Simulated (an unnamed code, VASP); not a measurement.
## Al2O3: VASP beside the unnamed code

```
CELL_PARAMETERS angstrom
3.01748 0.00000 0.00000
-1.50874 2.61322 0.00000
0.00000 0.00000 7.57464
ATOMIC_POSITIONS crystal
Al 0.00000 0.00000 0.72205
Al 0.00000 0.00000 0.27795
O 0.00000 0.00000 0.50000
O 0.66667 0.33333 0.80055
O 0.33333 0.66667 0.19945
```

Alike in both runs: task relaxation of cell and atoms; functional PBEsol; dispersion D4; k mesh 10 × 10 × 4; occupations fermi-dirac, width 0.05 eV; no spin polarisation.

|  | VASP | unnamed code |
| --- | --- | --- |
| version | VASP 6.6.1 | unnamed code |
| potentials or method | VASP PAW PBE potentials, release 64 (Al, O) | unnamed-code PAW |
| plane-wave cutoff (eV) | 600 | 420 |
| valence electrons in the cell | 24 | 24 |

VASP gave:

- gap on the k mesh at the Fermi level, each at its own relaxed structure (eV): 2.37
- relaxed volume (Å³/atom): 11.24
- relaxed length of the cell vector where the two differ most in proportion (Å): 7.315

**Question.** What did the unnamed code give for the same quantities?

**Answer.** gap on the k mesh at the Fermi level, each at its own relaxed structure (eV): 2.40; relaxed volume (Å³/atom): 11.35; relaxed length of the cell vector where the two differ most in proportion (Å): 7.385.

VASP's potentials were made for PBE, not for PBEsol.

Noted on the unnamed code's run: the plane-wave basis is chosen anew once the cell has moved, so the energies of steps on either side of that aren't comparable.

How long it took:

|  | VASP | unnamed code |
| --- | --- | --- |
| wall time | not given | 13 s |
| run on | 1 core | 2 threads |
| processor | Intel Xeon 6975P-C (Granite Rapids) | Intel Xeon Platinum 8488C (Sapphire Rapids) |
| launch command | `mpirun -np 1 vasp_std > vasp.out` | `dft run input.yaml --threads 2 --pin off --max-ram 5632MiB --backend cpu --events-out ev --progress --plain --runs-dir out` |

Each time is that of a single run on a host shared with other jobs, which can slow it. The unnamed code's time covers its whole relaxation, of 11 steps. The unnamed code was a development build. These times show the scale of the cost.
